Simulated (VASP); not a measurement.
Write the native input for VASP 6.6.1 that does the following.

- Task: single point
- Functional: PBE
- Potentials or basis: VASP PAW PBE potentials, release 64 (Ti_sv, Si, N)
- Cutoff: 600 eV
- k mesh: 6 × 6 × 2
- Occupations: gaussian, width 0.1 eV
- Spin: collinear spin
- Starting moments: [1.0, 1.0, 1.0, 0.0, 0.0, 0.0, 0.0, 0.0] μB
- Dipole correction: no
- Further INCAR settings: ALGO = Normal; EDIFF = 1e-06; NBANDS = 44

The structure of Ti3SiN4 lies in POSCAR:

```
Ti3SiN4
1.0
    2.9695031862      0.0000000000      0.0000000000
    0.0000000000      2.9695031862      0.0000000000
    0.0000000000      0.0000000000      8.4338224949
Ti Si N
3 1 4
Direct
    0.0000000000      0.0000000000      0.7388693230
    0.5000000000      0.5000000000      0.5000000000
    0.0000000000      0.0000000000      0.2611306770
    0.5000000000      0.5000000000      0.0000000000
    0.0000000000      0.0000000000      0.5000000000
    0.5000000000      0.5000000000      0.2249095306
    0.0000000000      0.0000000000      0.0000000000
    0.5000000000      0.5000000000      0.7750904694
```

The input as run:

INCAR

```
PREC = Accurate
ENCUT = 600
EDIFF = 1E-6
ISMEAR = 0
SIGMA = 0.1
LREAL = False
LASPH = True
NELM = 200
ALGO = Normal
ISIF = 2
LWAVE = False
LCHARG = True
ISPIN = 2
MAGMOM = 1 1 1 0 0 0 0 0
LORBIT = 11
LMAXMIX = 4
GGA = PE
LELF = True
LVHAR = True
NBANDS = 44
GGA_COMPAT = False
```

KPOINTS

```
Automatic mesh
0
Gamma
  6 6 2
```

Potentials or basis: VASP PAW PBE potentials, release 64 (Ti_sv, Si, N).

Run with:

```bash
$ cat potpaw_PBE.64/Ti_sv/POTCAR potpaw_PBE.64/Si/POTCAR potpaw_PBE.64/N/POTCAR > POTCAR
$ mpirun -np 1 vasp_std > vasp.out
```

Results of the run:

* Pressure: 0.3 GPa
* Largest force: 0.009 eV/Å
* Band gap on the k mesh: zero (filled and empty bands overlap)
* Net moment: 0.00 μB per cell
* Valence electrons inside the program's atomic spheres: Ti 10.44, 10.43 (each value once); Si 1.40; N 3.78, 3.76, 3.71 (each value once)

Caveat: the k points lie up to 0.37 Å⁻¹ apart, too coarse for converged energies and pressures of a metal.

It took 4.9 min on 1 thread of Oxide Virtual Turin-like Processor (shared host), peak memory 0.26 GiB.
